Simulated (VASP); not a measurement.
Si4Ru, 5 atoms in the cell. It takes space group P4/mmm (No. 123, tetragonal). Conventional cell: a = 3.007 Å, b = 3.007 Å, c = 8.192 Å, α = 90.00°, β = 90.00°, γ = 90.00°. Si (site symmetry 4mm) has 9 Si at 2.49 to 3.01 Å and 1 Ru at 2.85 Å within 3.3 Å. Si (site symmetry 4mm) has 9 Si at 2.54 to 3.01 Å and 4 Ru at 2.58 Å within 3.4 Å. Ru (site symmetry 4/mmm) has 10 Si at 2.58 to 2.85 Å and 4 Ru at 3.01 Å within 3.4 Å. The cell was generated, and may not be a known phase.

```yaml
Program: VASP 6.6.1
Task: relaxation of cell and atoms
Functional: PBE
Potentials_or_basis: VASP PAW PBE potentials, release 64 (Si, Ru_pv)
Cutoff: 600 eV
k_mesh: 12 × 12 × 6
Occupations: gaussian, width 0.1 eV
Spin: no spin polarisation
Dipole_correction: no
Further_INCAR_settings: ALGO = Normal; EDIFF = 1e-06; IBRION = 2; EDIFFG = -0.01; NSW = 100; ISIF = 3
```

Potentials or basis: VASP PAW PBE potentials, release 64 (Si, Ru_pv).

Run with:

```console
$ cat potpaw_PBE.64/Si/POTCAR potpaw_PBE.64/Ru_pv/POTCAR > POTCAR
$ mpirun -np 1 vasp_std > vasp.out
```

Hardware: 1 thread of AMD EPYC 9R45 96-Core Processor (Zen 5) (shared host).

Task: How long does it take, and how much memory?

Result: Wall time 4.5 min on 1 thread of AMD EPYC 9R45 96-Core Processor (Zen 5), on a shared host, peak memory 0.3 GiB. Counts: scf iterations 46, k points 112, ion steps 6.
